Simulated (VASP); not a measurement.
# BaY2NiBO4 (a cell with a defect) in VASP: single point with PBE+U

Aim: the single point of BaY2NiBO4 (a cell with a defect) with PBE+U.

All numbers are computed with VASP 6.6.1; they aren't measurements. Logs are shortened: lines on timing, memory, paths and dates and some standing lists are left out, and cuts for length are marked.

### Step 1. The cell of the first run

The cell holds a defect, 9 atoms: a = 6.064 Å, b = 3.637 Å, c = 7.034 Å, α = 74.97°, β = 66.10°, γ = 89.96°.

### Step 2. Single point, PBE+U, collinear spin, ferrimagnetic start

Input file INCAR:

```
SYSTEM = BaY2NiBO4
ALGO = Normal
EDIFF = 1E-6
ENCUT = 520
GGA = PE
ISIF = 2
ISMEAR = -1
ISPIN = 2
LASPH = .True.
LCHARG = .False.
LDAU = .True.
LDAUJ = 0 0.64 0 0 0
LDAUL = -1 2 -1 -1 -1
LDAUPRINT = 1
LDAUTYPE = 1
LDAUU = 0 4.61 0 0 0
LMAXMIX = 4
LORBIT = 11
LREAL = .False.
LWAVE = .False.
MAGMOM = -0.03 0.87 -0.01 -0.03 -0.05 0.06 -0.03 0.02 -0.33
NBANDS = 48
NELM = 150
PREC = Accurate
SIGMA = 0.1
```

Input file KPOINTS:

```
Automatic mesh
0
Gamma
  4 5 3
  0.5 0.5 0.5
```

Input file POSCAR:

```
BaY2NiBO4
1.0
    0.0024004875      6.0628307529      0.0916366016
    3.6370620380      0.0011218082     -0.0013217702
    1.8203892123      2.9414938109     -6.1241664733
Ba Ni Y O B
1 1 2 4 1
Direct
    0.0534935290      0.0129728135     -0.0272673104
    0.5663124754      0.4970147457      0.0059056370
    0.6882155444      0.1937866621      0.6132892991
    0.2565954915      0.7925824872      0.4151290578
    0.0729639672      0.3210526347      0.3587973187
    0.8677399218      0.6403579004      0.7195004471
    0.3960134367      0.6616367818      0.6772203895
    0.4706546468      0.9955282010      1.0090704942
    0.6349649871      0.3744697735      0.2505536670
```

Potentials or basis: VASP PAW PBE potentials, release 64 (Ba_sv, Ni, Y_sv, O, B).

Run with:

```
$ cat potpaw_PBE.64/Ba_sv/POTCAR potpaw_PBE.64/Ni/POTCAR potpaw_PBE.64/Y_sv/POTCAR potpaw_PBE.64/O/POTCAR potpaw_PBE.64/B/POTCAR > POTCAR
$ mpirun -np 1 vasp_std > vasp.out
```

OUTCAR:

```text
SYSTEM = BaY2NiBO4
   EDIFF = 1E-6
   ENCUT = 520
   GGA = PE
   ISIF = 2
   ISMEAR = -1
   ISPIN = 2
   LASPH = .True.
   LORBIT = 11
   LREAL = .False.
   NELM = 150
   PREC = Accurate

 ion  position               nearest neighbor table
   1  0.053  0.013  0.973-   8 2.64   7 2.85   7 2.86   6 3.03   6 3.03   9 3.05   9 3.05   5 3.23
                             5 3.24   2 3.39   2 3.40   3 3.59   2 3.69   2 3.69   4 3.69   4 3.91
   2  0.566  0.497  0.006-   9 1.87   8 1.91   8 1.91   6 2.04   3 3.05   3 3.05   4 3.19   4 3.19
                             1 3.39   1 3.40   1 3.69   1 3.69
   3  0.688  0.194  0.613-   5 2.25   6 2.38   6 2.38   7 2.45   8 2.45   7 2.45   9 2.62   2 3.05
                             2 3.05   1 3.59   4 3.62   4 3.62   4 3.86   4 3.86   1 3.92   1 4.36
   4  0.257  0.793  0.415-   5 2.25   5 2.25   7 2.27   6 2.40   8 2.51   9 2.77   9 2.77   2 3.19
                             2 3.19   3 3.62   3 3.62   1 3.69   3 3.86   3 3.86   1 3.91   1 3.91
   5  0.073  0.321  0.359-   3 2.25   4 2.25   4 2.25   1 3.23   1 3.24
   6  0.868  0.640  0.720-   2 2.04   3 2.38   3 2.38   4 2.40   1 3.03   1 3.03
   7  0.396  0.662  0.677-   4 2.27   3 2.45   3 2.45   1 2.85   1 2.86
   8  0.471  0.996  0.009-   2 1.91   2 1.91   3 2.45   4 2.51   1 2.64
   9  0.635  0.374  0.251-   2 1.87   3 2.62   4 2.77   4 2.77   1 3.05   1 3.05

  LATTYP: Found a triclinic cell.
 ALAT       =     7.1887797471
 B/A-ratio  =     0.8434705085
 C/A-ratio  =     0.5059359974
 COS(alpha) =     0.0006988003
 COS(beta)  =     0.2528631851
 COS(gamma) =     0.4474667692

  Lattice vectors:

 A1 = (  -1.8190733132,  -3.1224587502,  -6.2144813047)
 A2 = (  -0.0024004875,  -6.0628307529,  -0.0916366016)
 A3 = (  -3.6370620380,  -0.0011218082,   0.0013217702)

Analysis of symmetry for initial positions (statically):
=====================================================================
 Subroutine PRICEL returns:
 Original cell was already a primitive cell.

 Routine SETGRP: Setting up the symmetry group for a
 triclinic supercell.

 Subroutine GETGRP returns: Found  1 space group operations
 (whereof  1 operations were pure point group operations)
 out of a pool of  2 trial point group operations.

The static configuration has the point symmetry C_1 .

Analysis of symmetry for dynamics (positions and initial velocities):
=====================================================================
 Subroutine PRICEL returns:
 Original cell was already a primitive cell.
[... 217 lines left out ...]
  ext. energy  EPLUGINS =         0.00000000
  ---------------------------------------------------
  free energy    TOTEN  =       -62.40270687 eV

  energy without entropy =      -62.32850338  energy(sigma->0) =      -62.36560513

 E-fermi :   4.5914     XC(G=0): -10.5384

 val. band max:        4.4879161717   @ k =  -0.1250   0.3000   0.1667
 cond. band min:       4.5938628626   @ k =   0.1250  -0.3000   0.1667
 fundamental gap:      0.1059466908
 Fermi energy:         4.5913857009

 spin component 1

 k-point     1 :       0.1250    0.1000    0.1667
  band No.  band energies     occupation
      1     -37.6961      1.00000
      2     -37.4656      1.00000
      3     -23.2626      1.00000
      4     -18.2347      1.00000
      5     -17.9509      1.00000
      6     -17.7839      1.00000
[... 2345 lines left out ...]
     45       9.5114      0.00000
     46       9.7227      0.00000

 [... further k-points ...]

 [bands above 46 left out]

------------------------ aborting loop because EDIFF is reached ----------------------------------------

  FORCE on cell =-STRESS in cart. coord.  units (eV):
  Direction    XX          YY          ZZ          XY          YZ          ZX
  --------------------------------------------------------------------------------------
  -------------------------------------------------------------------------------------
  Total       -0.7420760      0.0648316     -0.7221811      0.0011427      0.2210058      0.0010067
  in kB       -8.7416130      0.7637128     -8.5072526      0.0134610      2.6034358      0.0118586
  external PRESSURE =      -5.4950510 kB  Pullay stress =       0.0000000 kB

 VOLUME and BASIS-vectors are now :
 -----------------------------------------------------------------------------
  energy-cutoff  :      520.00
  volume of cell :      136.01
      direct lattice vectors                 reciprocal lattice vectors
     0.002400487  6.062830753  0.091636602    -0.000021926  0.163750792  0.078644503
     3.637062038  0.001121808 -0.001321770     0.274977076 -0.001334584  0.081095058
     1.820389212  2.941493811 -6.124166473    -0.000059676  0.002450510 -0.162128263

 POSITION                                       TOTAL-FORCE (eV/Angst)
 -----------------------------------------------------------------------------------
      1.81806      3.18562     -5.95229         0.000517     -0.098258     -0.030570
      1.81978      3.45139      0.01507         0.000319      0.078483     -0.128073
      1.82289      5.97674     -3.69308         0.000244     -0.003132     -0.056782
      3.63898      2.77768     -2.51985         0.001012      0.046780      0.025654
      1.82101      1.49813     -2.19107         0.000424      0.010207      0.032657
      3.64088      7.37808     -4.32767        -0.001072     -0.074785     -0.128060
      3.64017      4.39374     -4.11200        -0.000835      0.029391      0.057079
      3.63844      2.88130     -0.01374        -0.000623      0.255253     -0.027666
      1.81960      4.58711     -1.47674         0.000013     -0.243940      0.255762
 -----------------------------------------------------------------------------------
    total drift:                               -0.000434      0.000491     -0.000402

  FREE ENERGIE OF THE ION-ELECTRON SYSTEM (eV)
  ---------------------------------------------------
  free  energy   TOTEN  =       -62.4027068702 eV

  energy  without entropy=      -62.3285033815  energy(sigma->0) =      -62.36560513

 total charge

# of ion       s       p       d       f       tot
--------------------------------------------------
    1        2.010   5.613   0.322   0.000   7.946
    2        0.464   0.523   8.464   0.000   9.451
    3        2.171   6.413   0.956   0.113   9.654
    4        2.180   6.439   1.023   0.119   9.761
    5        1.563   3.441   0.000   0.000   5.005
    6        1.554   3.433   0.000   0.000   4.987
    7        1.558   3.412   0.000   0.000   4.971
    8        1.556   3.440   0.000   0.000   4.996
    9        0.812   0.879   0.000   0.000   1.691
--------------------------------------------------
tot         13.869  33.594  10.766   0.232  58.461

 magnetization (x)

# of ion       s       p       d       f       tot
--------------------------------------------------
    1       -0.004  -0.012  -0.032   0.000  -0.048
    2       -0.002  -0.008   0.816   0.000   0.806
    3       -0.002  -0.007  -0.020  -0.003  -0.031
    4       -0.007  -0.032  -0.052  -0.006  -0.097
    5       -0.003  -0.039   0.000   0.000  -0.042
    6        0.003   0.044   0.000   0.000   0.047
    7       -0.001  -0.025   0.000   0.000  -0.026
    8        0.001   0.017   0.000   0.000   0.018
    9       -0.019  -0.338   0.000   0.000  -0.357
--------------------------------------------------
tot         -0.034  -0.399   0.712  -0.009   0.270
```

OSZICAR:

```text
N       E                     dE             d eps       ncg     rms          rms(c)
DAV:   1     0.584580702608E+03    0.58458E+03   -0.32532E+04  5760   0.146E+03
DAV:   2    -0.998460785209E+00   -0.58558E+03   -0.54627E+03  6176   0.383E+02
DAV:   3    -0.706663029656E+02   -0.69668E+02   -0.68096E+02  7352   0.131E+02
[... 26 lines left out ...]
DAV:  30    -0.624026896108E+02   -0.27184E-04   -0.41039E-04  8024   0.174E-01    0.290E-02
DAV:  31    -0.624026887323E+02    0.87849E-06   -0.26741E-05  7336   0.312E-02    0.247E-02
DAV:  32    -0.624027055618E+02   -0.16829E-04   -0.14629E-04  7544   0.992E-02    0.944E-03
DAV:  33    -0.624027065965E+02   -0.10348E-05   -0.87577E-06  6896   0.219E-02    0.104E-02
DAV:  34    -0.624027068702E+02   -0.27361E-06   -0.10382E-06  4520   0.704E-03
   1 F= -.62402707E+02 E0= -.62365605E+02  d E =-.742035E-01  mag=    -0.1703
```

stdout:

```text
POSCAR found type information on POSCAR BaNiY O B
 POSCAR found :  5 types and       9 ions
 scaLAPACK will be used
 LDA part: xc-table for (Slater+PW92), standard interpolation
 POSCAR, INCAR and KPOINTS ok, starting setup
 FFT: planning ... GRIDC
 FFT: planning ... GRID_SOFT
 FFT: planning ... GRID
 WAVECAR not read
 entering main loop
```

Run time: 9.3 min. Hardware: 1 thread of Intel Xeon 6975P-C (Granite Rapids), shared host; peak memory 0.53 GiB.

What came out:

```yaml
Free_energy: -62.4027 eV
Pressure: -0.5 GPa
Largest_force: 0.353 eV/Å
Net_moment: -0.17 μB per cell
Site_moments: Ba -0.05; Ni +0.81; Y -0.03, -0.10; O -0.04, +0.05, -0.03, +0.02; B -0.36 μB
Valence_electrons_inside_the_program's_atomic_spheres: Ba 7.95; Ni 9.45; Y 9.65, 9.76; O 5.00, 4.99, 4.97 (each value once); B 1.69
```

Forces on the atoms (eV/Å):
```
Ba   0.001 -0.098 -0.031
Ni   0.000  0.078 -0.128
Y    0.000 -0.003 -0.057
Y    0.001  0.047  0.026
O    0.000  0.010  0.033
O   -0.001 -0.075 -0.128
O   -0.001  0.029  0.057
O   -0.001  0.255 -0.028
B    0.000 -0.244  0.256
```

Eigenvalues of the final occupation matrices:
```csv
site,spin,trace,eigenvalues
site 2 d,1,4.66,0.85 0.91 0.93 0.97 0.99
site 2 d,2,3.84,0.27 0.71 0.93 0.96 0.97
```

Caveat: the k points lie up to 0.36 Å⁻¹ apart; spin-orbit coupling is left out, which moves the levels of the heavy elements. The state reached can hang on the start; a lower one may exist.
